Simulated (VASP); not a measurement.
# Mg5Te2 (F-43m) in VASP: single point with PBE

Aim: the single point of Mg5Te2 with PBE.

All numbers are computed with VASP 6.6.1; they aren't measurements. Logs are shortened: lines on timing, memory, paths and dates and some standing lists are left out, and cuts for length are marked.

## Step 1: The cell of the first run

Symmetry: F-43m, No. 216, cubic system. Conventional cell: a = 9.865 Å, b = 9.865 Å, c = 9.865 Å, α = 90.00°, β = 90.00°, γ = 90.00°. Within 3.4 Å of Mg (site symmetry 3m) lie 4 Mg at 2.54 to 2.83 Å. Mg (site symmetry -43m) has 4 Mg at 2.54 Å within 3.4 Å. Within 5.5 Å of Te (site symmetry -43m) lie 16 Mg at 4.18 to 4.27 Å and 4 Te at 4.27 Å. Within 5.3 Å of Te (site symmetry -43m) lie 18 Mg at 4.04 to 4.93 Å and 4 Te at 4.27 Å.

The cell was generated, and may not be a known phase.

## Step 2: Single point, PBE

INCAR

```
SYSTEM = Mg5Te2
ALGO = Normal
EDIFF = 1E-6
ENCUT = 600
GGA = PE
GGA_COMPAT = .FALSE.
ISIF = 2
ISMEAR = 0
LASPH = .TRUE.
LCHARG = .FALSE.
LREAL = .FALSE.
LWAVE = .FALSE.
NBANDS = 20
NELM = 120
PREC = Accurate
SIGMA = 0.2
```

KPOINTS

```
k-points
0
G
  4 4 4
  0 0 0
```

POSCAR

```
Mg5Te2
1.0
    0.0000000000      4.9322917916      4.9322917916
    4.9322917916      0.0000000000      4.9322917916
    4.9322917916      4.9322917916      0.0000000000
Mg Te
5 2
Direct
    0.1487498812      0.1487498812      0.1487498812
    0.1487498812      0.1487498812      0.5537503564
    0.1487498812      0.5537503564      0.1487498812
    0.5537503564      0.1487498812      0.1487498812
    0.0000000000      0.0000000000      0.0000000000
    0.7500000000      0.7500000000      0.7500000000
    0.5000000000      0.5000000000      0.5000000000
```

Potentials or basis: VASP PAW PBE potentials, release 64 (Mg, Te).

The run is started by

```bash
> cat potpaw_PBE.64/Mg/POTCAR potpaw_PBE.64/Te/POTCAR > POTCAR
> mpirun -np 1 vasp_std > vasp.out
```

OUTCAR:

```text
SYSTEM = Mg5Te2
   EDIFF = 1E-6
   ENCUT = 600
   GGA = PE
   ISIF = 2
   ISMEAR = 0
   LASPH = .TRUE.
   LREAL = .FALSE.
   NELM = 120
   PREC = Accurate

 ion  position               nearest neighbor table
   1  0.149  0.149  0.149-   5 2.54   3 2.83   4 2.83   2 2.83
   2  0.149  0.149  0.554-   5 2.54   3 2.83   4 2.83   1 2.83
   3  0.149  0.554  0.149-   5 2.54   2 2.83   4 2.83   1 2.83
   4  0.554  0.149  0.149-   5 2.54   2 2.83   3 2.83   1 2.83
   5  0.000  0.000  0.000-   1 2.54   2 2.54   3 2.54   4 2.54
   6  0.750  0.750  0.750-
   7  0.500  0.500  0.500-

  LATTYP: Found a face centered cubic cell.
 ALAT       =     9.8645835832

  Lattice vectors:

 A1 = (   0.0000000000,   4.9322917916,   4.9322917916)
 A2 = (   4.9322917916,   0.0000000000,   4.9322917916)
 A3 = (   4.9322917916,   4.9322917916,   0.0000000000)

Analysis of symmetry for initial positions (statically):
=====================================================================
 Subroutine PRICEL returns:
 Original cell was already a primitive cell.

 Routine SETGRP: Setting up the symmetry group for a
 face centered cubic supercell.

 Subroutine GETGRP returns: Found 24 space group operations
 (whereof 24 operations were pure point group operations)
 out of a pool of 48 trial point group operations.

The static configuration has the point symmetry T_d .

Analysis of symmetry for dynamics (positions and initial velocities):
=====================================================================
 Subroutine PRICEL returns:
 Original cell was already a primitive cell.

 Routine SETGRP: Setting up the symmetry group for a
 face centered cubic supercell.

 Subroutine GETGRP returns: Found 24 space group operations
 (whereof 24 operations were pure point group operations)
 out of a pool of 48 trial point group operations.

The dynamic configuration has the point symmetry T_d .

 Subroutine INISYM returns: Found 24 space group operations
 (whereof 24 operations are pure point group operations),
 and found     1 'primitive' translations

----------------------------------------------------------------------------------------

                                     Primitive cell

  volume of cell :     239.9807

  direct lattice vectors                    reciprocal lattice vectors
     0.000000000  4.932291792  4.932291792    -0.101372754  0.101372754  0.101372754
     4.932291792  0.000000000  4.932291792     0.101372754 -0.101372754  0.101372754
     4.932291792  4.932291792  0.000000000     0.101372754  0.101372754 -0.101372754

  length of vectors
     6.975313945  6.975313945  6.975313945     0.175582760  0.175582760  0.175582760

  position of ions in fractional coordinates (direct lattice)
     0.148749881  0.148749881  0.148749881
     0.148749881  0.148749881  0.553750356
     0.148749881  0.553750356  0.148749881
     0.553750356  0.148749881  0.148749881
     0.000000000  0.000000000  0.000000000
     0.750000000  0.750000000  0.750000000
     0.500000000  0.500000000  0.500000000

  ion indices of the primitive-cell ions
   primitive index   ion index
                 1           1
                 2           2
                 3           3
                 4           4
                 5           5
                 6           6
                 7           7

----------------------------------------------------------------------------------------

 KPOINTS: k-points

Automatic generation of k-mesh.
 Grid dimensions read from file:
 generate k-points for:    4    4    4

 Generating k-lattice:

  Cartesian coordinates                     Fractional coordinates (reciprocal lattice)
    -0.025343188  0.025343188  0.025343188     0.250000000  0.000000000  0.000000000
     0.025343188 -0.025343188  0.025343188     0.000000000  0.250000000  0.000000000
     0.025343188  0.025343188 -0.025343188     0.000000000  0.000000000  0.250000000

  Length of vectors
     0.043895690  0.043895690  0.043895690

  Shift w.r.t. Gamma in fractional coordinates (k-lattice)
     0.000000000  0.000000000  0.000000000

 Subroutine IBZKPT returns following result:
 ===========================================

 Found      8 irreducible k-points:

 Following reciprocal coordinates:
            Coordinates               Weight
  0.000000  0.000000  0.000000      1.000000
  0.250000  0.000000  0.000000      8.000000
  0.500000  0.000000  0.000000      4.000000
  0.250000  0.250000  0.000000      6.000000
  0.500000  0.250000  0.000000     24.000000
 -0.250000  0.250000  0.000000     12.000000
  0.500000  0.500000  0.000000      3.000000
 -0.250000  0.500000  0.250000      6.000000
   k-points           NKPTS =      8   k-points in BZ     NKDIM =      8   number of bands    NBANDS=     20
   number of dos      NEDOS =    301   number of ions     NIONS =      7
   total plane-waves  NPLWV = 175616
   dimension x,y,z NGX =    56 NGY =   56 NGZ =   56
   dimension x,y,z NGXF=   112 NGYF=  112 NGZF=  112
   ions per type =               5   2
   NGX,Y,Z   is equivalent  to a cutoff of  13.35, 13.35, 13.35 a.u.
   NGXF,Y,Z  is equivalent  to a cutoff of  26.69, 26.69, 26.69 a.u.
 SYSTEM =  Mg5Te2
   PREC   = accura    normal or accurate (medium, high low for compatibility)
   ISTART =      0    job   : 0-new  1-cont  2-samecut
   ICHARG =      2    charge: 1-file 2-atom 10-const
   ISPIN  =      1    spin polarized calculation?
   LNONCOLLINEAR =      F non collinear calculations
   LSORBIT =      F    spin-orbit coupling
   LASPH  =      T    aspherical Exc in radial PAW
   ENCUT  =  600.0 eV  44.10 Ry    6.64 a.u.  13.93 13.93 13.93*2*pi/ulx,y,z
   NELM   =    120;   NELMIN=  2; NELMDL= -5     # of ELM steps
   EDIFF  = 0.1E-05   stopping-criterion for ELM
   LREAL  =      F    real-space projection
   EDIFFG = 0.1E-04   stopping-criterion for IOM
   NSW    =      0    number of steps for IOM
   IBRION =     -1    ionic relax: 0-MD 1-quasi-New 2-CG
   NFREE  =      0    steps in history (QN), initial steepest desc. (CG)
   ISIF   =      2    stress and relaxation
   ISYM   =      2    0-nonsym 1-usesym 2-fastsym
   POTIM  = 0.5000    time-step for ionic-motion
   TEBEG  =    0.0;   TEEND  =   0.0 temperature during run
   PSTRESS=    0.0 pullay stress
   NELECT =      22.0000    total number of electrons
   NUPDOWN=      -1.0000    fix difference up-down
   EMIN   =  10.00;   EMAX   =-10.00  energy-range for DOS
   EFERMI =   0.00;   METHOD = LEGACY
   ISMEAR =     0;   SIGMA  =   0.20  broadening in eV -4-tet -1-fermi 0-gaus
   EFERMI_NEDOS =   21; number of points for ismear=-14 and -15
   IALGO  =     38    algorithm
   IMIX   =      4    mixing-type and parameters
     AMIX     =   0.40;   BMIX     =  1.00
     AMIX_MAG =   1.60;   BMIX_MAG =  1.00
  volume/ion in A,a.u.               =      34.28       231.35
  Fermi-wavevector in a.u.,A,eV,Ry     =   0.738171  1.394941  7.413765  0.544896
  Thomas-Fermi vector in A             =   1.832029
   LORBIT       =      0    0 simple, 1 ext, 2 COOP (PROOUT), +10 PAW based schemes
   GGA     = PE    functional components
   LHFCALC =     F    Hartree Fock is set to
   AEXX    =    0.0000 exact exchange contribution
   IVDW    =     0    specifies the selected vdW correction
   LEPSILON=     F    determine dielectric tensor
   LRPA    =     F    only Hartree local field effects (RPA)
 non-spin polarized calculation
 Gauss-broadening in eV      SIGMA  =   0.20
  energy-cutoff  :      600.00
  volume of cell :      239.98
 maximum number of plane-waves:      8026
   NGX = 27   NGY = 27   NGZ = 27

 number of electron      21.9999999 magnetization

 Free energy of the ion-electron system (eV)
  ---------------------------------------------------
  ext. energy  EPLUGINS =         0.00000000
  ---------------------------------------------------
  free energy    TOTEN  =        -8.71876987 eV

  energy without entropy =       -8.58415562  energy(sigma->0) =       -8.65146275

 E-fermi :   1.5985     XC(G=0):  -7.7264

 val. band max:        1.5914058685   @ k =   0.5000   0.2500   0.0000
 cond. band min:       1.6673252977   @ k =   0.5000   0.0000   0.0000
 fundamental gap:      0.0759194292
 Fermi energy:         1.5984691441

 k-point     1 :       0.0000    0.0000    0.0000
  band No.  band energies     occupation
      1      -8.4732      2.00000
      2      -7.8913      2.00000
      3      -3.1622      2.00000
      4      -0.6083      2.00000
      5       0.0216      2.00000
      6       0.0216      2.00000
[... 12 lines left out ...]
     19       5.9013      0.00000
     20       8.0089      0.00000

 k-point     2 :       0.2500    0.0000    0.0000
  band No.  band energies     occupation
      1      -8.4081      2.00000
      2      -7.9516      2.00000
      3      -3.1859      2.00000
      4      -1.2737      2.00000
      5      -0.2904      2.00000
      6      -0.2904      2.00000
[... 12 lines left out ...]
     19       6.6561      0.00000
     20       6.7623      0.00000

 k-point     3 :       0.5000    0.0000    0.0000
  band No.  band energies     occupation
      1      -8.3178      2.00000
      2      -8.0364      2.00000
      3      -3.2187      2.00000
      4      -1.7106      2.00000
      5      -0.3687      2.00000
      6      -0.3687      2.00000
[... 12 lines left out ...]
     19       5.8896      0.00000
     20       5.8896      0.00000

 k-point     4 :       0.2500    0.2500    0.0000
  band No.  band energies     occupation
      1      -8.3834      2.00000
      2      -7.9747      2.00000
      3      -3.1360      2.00000
      4      -1.4443      2.00000
      5      -0.7889      2.00000
      6      -0.7889      2.00000
[... 12 lines left out ...]
     19       6.4699      0.00000
     20       6.6964      0.00000

 k-point     5 :       0.5000    0.2500    0.0000
  band No.  band energies     occupation
      1      -8.2778      2.00000
      2      -8.0745      2.00000
      3      -3.0842      2.00000
      4      -2.0771      2.00000
      5      -0.8786      2.00000
      6      -0.4618      2.00000
[... 12 lines left out ...]
     19       5.6567      0.00000
     20       5.7285      0.00000

 k-point     6 :      -0.2500    0.2500    0.0000
  band No.  band energies     occupation
      1      -8.3204      2.00000
      2      -8.0338      2.00000
      3      -3.1517      2.00000
      4      -1.8754      2.00000
      5      -0.5224      2.00000
      6      -0.4040      2.00000
[... 12 lines left out ...]
     19       5.3386      0.00000
     20       6.2422      0.00000

 k-point     7 :       0.5000    0.5000    0.0000
  band No.  band energies     occupation
      1      -8.1958      2.00000
      2      -8.1552      2.00000
      3      -2.8784      2.00000
      4      -2.3357      2.00000
      5      -1.1171      2.00000
      6      -1.1171      2.00000
[... 12 lines left out ...]
     19       4.9079      0.00000
     20       5.3580      0.00000

 k-point     8 :      -0.2500    0.5000    0.2500
  band No.  band energies     occupation
      1      -8.1954      2.00000
      2      -8.1548      2.00000
      3      -2.9434      2.00000
      4      -2.4483      2.00000
      5      -0.5577      2.00000
      6      -0.4831      2.00000
[... 12 lines left out ...]
     19       5.4867      0.00000
     20       5.9999      0.00000

------------------------ aborting loop because EDIFF is reached ----------------------------------------

  FORCE on cell =-STRESS in cart. coord.  units (eV):
  Direction    XX          YY          ZZ          XY          YZ          ZX
  --------------------------------------------------------------------------------------
  -------------------------------------------------------------------------------------
  Total        0.3690252      0.3690252      0.3690252      0.0000000      0.0000000      0.0000000
  in kB        2.4637144      2.4637144      2.4637144      0.0000000      0.0000000      0.0000000
  external PRESSURE =       2.4637144 kB  Pullay stress =       0.0000000 kB

 VOLUME and BASIS-vectors are now :
 -----------------------------------------------------------------------------
  energy-cutoff  :      600.00
  volume of cell :      239.98
      direct lattice vectors                 reciprocal lattice vectors
     0.000000000  4.932291792  4.932291792    -0.101372754  0.101372754  0.101372754
     4.932291792  0.000000000  4.932291792     0.101372754 -0.101372754  0.101372754
     4.932291792  4.932291792  0.000000000     0.101372754  0.101372754 -0.101372754

 POSITION                                       TOTAL-FORCE (eV/Angst)
 -----------------------------------------------------------------------------------
      1.46736      1.46736      1.46736        -0.001258     -0.001258     -0.001258
      3.46494      3.46494      1.46736         0.001258      0.001258     -0.001258
      3.46494      1.46736      3.46494         0.001258     -0.001258      0.001258
      1.46736      3.46494      3.46494        -0.001258      0.001258      0.001258
      0.00000      0.00000      0.00000        -0.000000     -0.000000     -0.000000
      7.39844      7.39844      7.39844        -0.000000     -0.000000     -0.000000
      4.93229      4.93229      4.93229        -0.000000     -0.000000     -0.000000
 -----------------------------------------------------------------------------------
    total drift:                                0.000000      0.000000      0.000000

  FREE ENERGIE OF THE ION-ELECTRON SYSTEM (eV)
  ---------------------------------------------------
  free  energy   TOTEN  =        -8.7187698728 eV

  energy  without entropy=       -8.5841556205  energy(sigma->0) =       -8.65146275
```

It took 2.9 min on 1 thread of Intel Xeon 8481C, shared host; peak memory 0.42 GiB.

What came out:

```
Free energy            : -8.7188 eV
Pressure               : 0.2 GPa
Band gap on the k mesh : zero (bands 11 and 12 overlap by 0.92 eV)
```

Forces in eV/Å, atoms in the order of the input:
```
Mg  -0.001 -0.001 -0.001
Mg   0.001  0.001 -0.001
Mg   0.001 -0.001  0.001
Mg  -0.001  0.001  0.001
Mg   0.000  0.000  0.000
Te   0.000  0.000  0.000
Te   0.000  0.000  0.000
```

Levels at points of the mesh, in eV from the Fermi level:
| k point | band 7 | band 8 | band 9 | band 10 | band 11 | band 12 | band 13 | band 14 | band 15 | band 16 |
| --- | --- | --- | --- | --- | --- | --- | --- | --- | --- | --- |
| (0.00, 0.00, 0.00) | -1.58 | -1.43 | -1.43 | -1.43 | -0.59 | -0.59 | -0.59 | 1.68 | 1.68 | 2.07 |
| (0.50, 0.00, 0.00) | -1.51 | -1.51 | -1.16 | -0.90 | 0.07 | 0.07 | 0.65 | 1.59 | 1.59 | 2.27 |
| (0.50, 0.50, 0.00) | -0.95 | -0.73 | -0.26 | -0.26 | 0.33 | 0.33 | 0.82 | 1.02 | 2.27 | 2.27 |

Caveat: spin-orbit coupling is left out, which moves the levels of the heavy elements.

The gap in the log of VASP goes by the Fermi energy; the results here count the filled bands.